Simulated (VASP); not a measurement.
# GaWSeSN (an interface model) in VASP: single point with PBEsol+D4

Aim: the single point of GaWSeSN (an interface model) with PBEsol+D4.

Program: VASP 6.6.1. These are calculated values, not measurements. Logs are shortened: lines on timing, memory, paths and dates and some standing lists are left out, and cuts for length are marked.

### 1 The cell of the first run

The cell holds layers of an interface, 5 atoms: a = 3.184 Å, b = 3.184 Å, c = 21.400 Å, α = 90.00°, β = 90.00°, γ = 120.00°.

### 2 Single point, PBEsol+D4

File INCAR:

```
SYSTEM = GaWSeSN
PREC = Accurate ; ENCUT = 520
EDIFF = 1E-6 ; ISMEAR = 0
SIGMA = 0.04 ; LREAL = .FALSE.
LASPH = .TRUE. ; NELM = 120
ALGO = Normal ; ISIF = 2
LWAVE = .FALSE. ; LCHARG = .TRUE.
LDIPOL = .TRUE. ; IDIPOL = 3
DIPOL = 0.5 0.5 0.514 ; GGA = PS
IVDW = 13 ; LELF = .TRUE.
LVHAR = .TRUE. ; LVACPOTAV = .TRUE.
NBANDS = 30 ; GGA_COMPAT = .FALSE.
NELMDL = -8
```

File KPOINTS:

```
regular mesh
0
G
  12 12 1
  0 0 0
```

File POSCAR:

```
GaWSeSN
1.0
    3.1835515679      0.0000000000      0.0000000000
   -1.5917757840      2.7570365321      0.0000000000
    0.0000000000      0.0000000000     21.4000000000
S W Se Ga N
1 1 1 1 1
Direct
    0.6666666667      0.3333333333      0.3507718543
    0.3333333333      0.6666666667      0.4227556312
    0.6666666667      0.3333333333      0.5027439244
    0.3333333333      0.6666666667      0.6471060460
    0.0000000000      0.0000000000      0.6481178713
```

Potentials or basis: VASP PAW PBE potentials, release 64 (S, W_sv, Se, Ga_d, N).

Launch:

```bash
$ cat potpaw_PBE.64/S/POTCAR potpaw_PBE.64/W_sv/POTCAR potpaw_PBE.64/Se/POTCAR potpaw_PBE.64/Ga_d/POTCAR potpaw_PBE.64/N/POTCAR > POTCAR
$ mpirun -np 1 vasp_std > vasp.out
```

OUTCAR:

```text
SYSTEM = GaWSeSN
   PREC = Accurate
   ENCUT = 520
   EDIFF = 1E-6
   ISMEAR = 0
   LREAL = .FALSE.
   LASPH = .TRUE.
   NELM = 120
   ISIF = 2
   GGA = PS
   IVDW = 13
   NELMDL = -8

 ion  position               nearest neighbor table
   1  0.667  0.333  0.351-   2 2.40   2 2.40   2 2.40
   2  0.333  0.667  0.423-   1 2.40   1 2.40   1 2.40   3 2.51   3 2.51   3 2.51
   3  0.667  0.333  0.503-   2 2.51   2 2.51   2 2.51
   4  0.333  0.667  0.647-   5 1.84   5 1.84   5 1.84
   5  0.000  0.000  0.648-   4 1.84   4 1.84   4 1.84

  LATTYP: Found a hexagonal cell.
 ALAT       =     3.1835515679
 C/A-ratio  =     6.7220522563

  Lattice vectors:

 A1 = (   3.1835515679,   0.0000000000,   0.0000000000)
 A2 = (  -1.5917757840,   2.7570365321,   0.0000000000)
 A3 = (   0.0000000000,   0.0000000000,  21.4000000000)

Analysis of symmetry for initial positions (statically):
=====================================================================
 Subroutine PRICEL returns:
 Original cell was already a primitive cell.

 Routine SETGRP: Setting up the symmetry group for a
 hexagonal supercell.

 Subroutine GETGRP returns: Found  6 space group operations
 (whereof  6 operations were pure point group operations)
 out of a pool of 24 trial point group operations.

The static configuration has the point symmetry C_3v.

Analysis of symmetry for dynamics (positions and initial velocities):
=====================================================================
 Subroutine PRICEL returns:
 Original cell was already a primitive cell.

 Routine SETGRP: Setting up the symmetry group for a
 hexagonal supercell.

 Subroutine GETGRP returns: Found  6 space group operations
 (whereof  6 operations were pure point group operations)
 out of a pool of 24 trial point group operations.

The dynamic configuration has the point symmetry C_3v.

 Subroutine INISYM returns: Found  6 space group operations
 (whereof  6 operations are pure point group operations),
 and found     1 'primitive' translations

----------------------------------------------------------------------------------------

                                     Primitive cell

  volume of cell :     187.8314

  direct lattice vectors                    reciprocal lattice vectors
     3.183551568  0.000000000  0.000000000     0.314114591  0.181354144  0.000000000
    -1.591775784  2.757036532  0.000000000     0.000000000  0.362708288  0.000000000
     0.000000000  0.000000000 21.400000000     0.000000000  0.000000000  0.046728972

  length of vectors
     3.183551568  3.183551568 21.400000000     0.362708288  0.362708288  0.046728972

  position of ions in fractional coordinates (direct lattice)
     0.666666667  0.333333333  0.350771854
     0.333333333  0.666666667  0.422755631
     0.666666667  0.333333333  0.502743924
     0.333333333  0.666666667  0.647106046
     0.000000000  0.000000000  0.648117871

  ion indices of the primitive-cell ions
   primitive index   ion index
                 1           1
                 2           2
                 3           3
                 4           4
                 5           5

----------------------------------------------------------------------------------------

 KPOINTS: regular mesh

Automatic generation of k-mesh.
 Grid dimensions read from file:
 generate k-points for:   12   12    1

 Generating k-lattice:

  Cartesian coordinates                     Fractional coordinates (reciprocal lattice)
     0.026176216  0.015112845  0.000000000     0.083333333  0.000000000  0.000000000
     0.000000000  0.030225691  0.000000000     0.000000000  0.083333333  0.000000000
     0.000000000  0.000000000  0.046728972     0.000000000  0.000000000  1.000000000

  Length of vectors
     0.030225691  0.030225691  0.046728972

  Shift w.r.t. Gamma in fractional coordinates (k-lattice)
     0.000000000  0.000000000  0.000000000

 Subroutine IBZKPT returns following result:
 ===========================================

 Found     19 irreducible k-points:

 Following reciprocal coordinates:
            Coordinates               Weight
  0.000000  0.000000  0.000000      1.000000
  0.083333  0.000000  0.000000      6.000000
  0.166667 -0.000000  0.000000      6.000000
  0.250000  0.000000  0.000000      6.000000
  0.333333 -0.000000  0.000000      6.000000
  0.416667  0.000000  0.000000      6.000000
[... 11 lines left out ...]
  0.333333  0.250000  0.000000     12.000000
  0.333333  0.333333  0.000000      2.000000
   k-points           NKPTS =     19   k-points in BZ     NKDIM =     19   number of bands    NBANDS=     30
   number of dos      NEDOS =    301   number of ions     NIONS =      5
   total plane-waves  NPLWV =  92160
   dimension x,y,z NGX =    24 NGY =   24 NGZ =  160
   dimension x,y,z NGXF=    48 NGYF=   48 NGZF=  320
   ions per type =               1   1   1   1   1
   NGX,Y,Z   is equivalent  to a cutoff of  12.53, 12.53, 12.43 a.u.
   NGXF,Y,Z  is equivalent  to a cutoff of  25.07, 25.07, 24.86 a.u.
 SYSTEM =  GaWSeSN
   PREC   = accura    normal or accurate (medium, high low for compatibility)
   ISTART =      0    job   : 0-new  1-cont  2-samecut
   ICHARG =      2    charge: 1-file 2-atom 10-const
   ISPIN  =      1    spin polarized calculation?
   LNONCOLLINEAR =      F non collinear calculations
   LSORBIT =      F    spin-orbit coupling
   LASPH  =      T    aspherical Exc in radial PAW
   ENCUT  =  520.0 eV  38.22 Ry    6.18 a.u.   5.92  5.92 39.79*2*pi/ulx,y,z
   NELM   =    120;   NELMIN=  2; NELMDL= -8     # of ELM steps
   EDIFF  = 0.1E-05   stopping-criterion for ELM
   LREAL  =      F    real-space projection
   EDIFFG = 0.1E-04   stopping-criterion for IOM
   NSW    =      0    number of steps for IOM
   IBRION =     -1    ionic relax: 0-MD 1-quasi-New 2-CG
   NFREE  =      0    steps in history (QN), initial steepest desc. (CG)
   ISIF   =      2    stress and relaxation
   ISYM   =      2    0-nonsym 1-usesym 2-fastsym
   POTIM  = 0.5000    time-step for ionic-motion
   TEBEG  =    0.0;   TEEND  =   0.0 temperature during run
   PSTRESS=    0.0 pullay stress
   NELECT =      44.0000    total number of electrons
   NUPDOWN=      -1.0000    fix difference up-down
   EMIN   =  10.00;   EMAX   =-10.00  energy-range for DOS
   EFERMI =   0.00;   METHOD = LEGACY
   ISMEAR =     0;   SIGMA  =   0.04  broadening in eV -4-tet -1-fermi 0-gaus
   EFERMI_NEDOS =   21; number of points for ismear=-14 and -15
   IALGO  =     38    algorithm
   IMIX   =      4    mixing-type and parameters
     AMIX     =   0.40;   BMIX     =  1.00
     AMIX_MAG =   1.60;   BMIX_MAG =  1.00
  volume/ion in A,a.u.               =      37.57       253.51
  Fermi-wavevector in a.u.,A,eV,Ry     =   1.009182  1.907078 13.856841  1.018449
  Thomas-Fermi vector in A             =   2.142095
   LORBIT       =      0    0 simple, 1 ext, 2 COOP (PROOUT), +10 PAW based schemes
   GGA     = PS    functional components
   LHFCALC =     F    Hartree Fock is set to
   AEXX    =    0.0000 exact exchange contribution
   IVDW    =    13    specifies the selected vdW correction
   LEPSILON=     F    determine dielectric tensor
   LRPA    =     F    only Hartree local field effects (RPA)
 non-spin polarized calculation
 Gauss-broadening in eV      SIGMA  =   0.04
  energy-cutoff  :      520.00
  volume of cell :      187.83
 maximum number of plane-waves:      5093
 NGX is ok and might be reduce to    24
   NGX = 11   NGY = 11   NGZ = 79

 dipolmoment           0.000000      0.000000      0.007484 electrons x Angstroem

 number of electron      43.9999998 magnetization

 dipolmoment           0.000000      0.000000     -0.038429 electrons x Angstroem

 Free energy of the ion-electron system (eV)
  ---------------------------------------------------
  ext. energy  EPLUGINS =         0.00000000
  ---------------------------------------------------
  free energy    TOTEN  =       -36.49665481 eV

  energy without entropy =      -36.49665481  energy(sigma->0) =      -36.49665481

 E-fermi :  -0.2023     XC(G=0):  -5.3259

 val. band max:       -0.4783596052   @ k =   0.3333   0.3333   0.0000
 cond. band min:       1.2955173099   @ k =   0.1667   0.1667   0.0000
 fundamental gap:      1.7738769151
 Fermi energy:        -0.2022660381

 k-point     1 :       0.0000    0.0000    0.0000
  band No.  band energies     occupation
      1     -74.3990      2.00000
      2     -38.6950      2.00000
      3     -38.4924      2.00000
      4     -38.4924      2.00000
      5     -16.4206      2.00000
      6     -15.5752      2.00000
[... 22 lines left out ...]
     29       4.6931      0.00000
     30       5.1385      0.00000

 k-point     2 :       0.0833    0.0000    0.0000
  band No.  band energies     occupation
      1     -74.3979      2.00000
      2     -38.6908      2.00000
      3     -38.5154      2.00000
      4     -38.4977      2.00000
      5     -16.3622      2.00000
      6     -15.4592      2.00000
[... 22 lines left out ...]
     29       4.9472      0.00000
     30       5.5661      0.00000

 k-point     3 :       0.1667   -0.0000    0.0000
  band No.  band energies     occupation
      1     -74.3948      2.00000
      2     -38.6791      2.00000
      3     -38.5776      2.00000
      4     -38.5123      2.00000
      5     -16.2067      2.00000
      6     -15.1265      2.00000
[... 22 lines left out ...]
     29       5.3568      0.00000
     30       5.8681      0.00000

 k-point     4 :       0.2500    0.0000    0.0000
  band No.  band energies     occupation
      1     -74.3905      2.00000
      2     -38.6635      2.00000
      3     -38.6613      2.00000
      4     -38.5320      2.00000
      5     -16.0097      2.00000
      6     -14.6251      2.00000
[... 451 lines left out ...]
     29       6.5734      0.00000
     30       7.4303      0.00000

 k-point    18 :       0.3333    0.2500    0.0000
  band No.  band energies     occupation
      1     -74.3806      2.00000
      2     -38.7685      2.00000
      3     -38.6683      2.00000
      4     -38.6252      2.00000
      5     -15.6320      2.00000
      6     -14.3027      2.00000
[... 22 lines left out ...]
     29       6.5055      0.00000
     30       7.1948      0.00000

 k-point    19 :       0.3333    0.3333    0.0000
  band No.  band energies     occupation
      1     -74.3800      2.00000
      2     -38.7419      2.00000
      3     -38.7089      2.00000
      4     -38.6231      2.00000
      5     -15.6111      2.00000
      6     -14.3043      2.00000
[... 22 lines left out ...]
     29       6.4318      0.00000
     30       6.9879      0.00000

------------------------ aborting loop because EDIFF is reached ----------------------------------------

  DFT-D4 for vdW energy calculation

  Edisp (eV):   -0.95381

  FORCE on cell =-STRESS in cart. coord.  units (eV):
  Direction    XX          YY          ZZ          XY          YZ          ZX
  --------------------------------------------------------------------------------------
  -------------------------------------------------------------------------------------
  Total      -0.03490    -0.03490     0.10539     0.00000     0.00000    -0.00000
  in kB      -0.29766    -0.29766     0.89899     0.00000     0.00000    -0.00000
  external pressure =        0.10 kB  Pullay stress =        0.00 kB

 VOLUME and BASIS-vectors are now :
 -----------------------------------------------------------------------------
  energy-cutoff  :      520.00
  volume of cell :      187.83
      direct lattice vectors                 reciprocal lattice vectors
     3.183551568  0.000000000  0.000000000     0.314114591  0.181354144  0.000000000
    -1.591775784  2.757036532  0.000000000     0.000000000  0.362708288  0.000000000
     0.000000000  0.000000000 21.400000000     0.000000000  0.000000000  0.046728972

 POSITION                                       TOTAL-FORCE (eV/Angst)
 -----------------------------------------------------------------------------------
      1.59178      0.91901      7.50652         0.000000      0.000000     -0.018400
     -0.00000      1.83802      9.04697         0.000000     -0.000000     -0.043517
      1.59178      0.91901     10.75872         0.000000     -0.000000      0.059943
     -0.00000      1.83802     13.84807         0.000000     -0.000000     -0.001217
      0.00000      0.00000     13.86972        -0.000000     -0.000000      0.003191
 -----------------------------------------------------------------------------------
    total drift:                               -0.000005      0.000004      0.000555

  FREE ENERGIE OF THE ION-ELECTRON SYSTEM (eV)
  ---------------------------------------------------
  free  energy   TOTEN  =       -37.4504619800 eV

  energy  without entropy=      -37.4504619800  energy(sigma->0) =      -37.45046198

 vacuum level on the upper side and lower side of the slab         4.442         5.234
```

Run time: 3.7 min. Hardware: 1 thread of Intel Xeon 8481C, shared host; peak memory 0.38 GiB.

Results:

```yaml
Free_energy: -37.4505 eV
Largest_force: 0.060 eV/Å
Band_gap_on_the_k_mesh: 1.77 eV (least direct gap 1.87 eV)
Dispersion_energy_per_atom: -0.191 eV
```

Forces on the atoms (eV/Å):
```
S    0.000  0.000 -0.018
W    0.000  0.000 -0.044
Se   0.000  0.000  0.060
Ga   0.000  0.000 -0.001
N    0.000  0.000  0.003
```

Levels at points of the mesh, in eV from the valence-band top:
```csv
k point,band 20,band 21,band 22,band 23,band 24,band 25
"(0.00, 0.00, 0.00)",-0.83,-0.83,-0.26,2.25,3.03,3.03
"(0.50, 0.00, 0.00)",-1.10,-0.95,-0.88,2.83,2.84,3.49
```

Caveat: the PAW data sets were made with another functional, which shifts forces and pressure a little; spin-orbit coupling is left out, which moves the levels of the heavy elements.
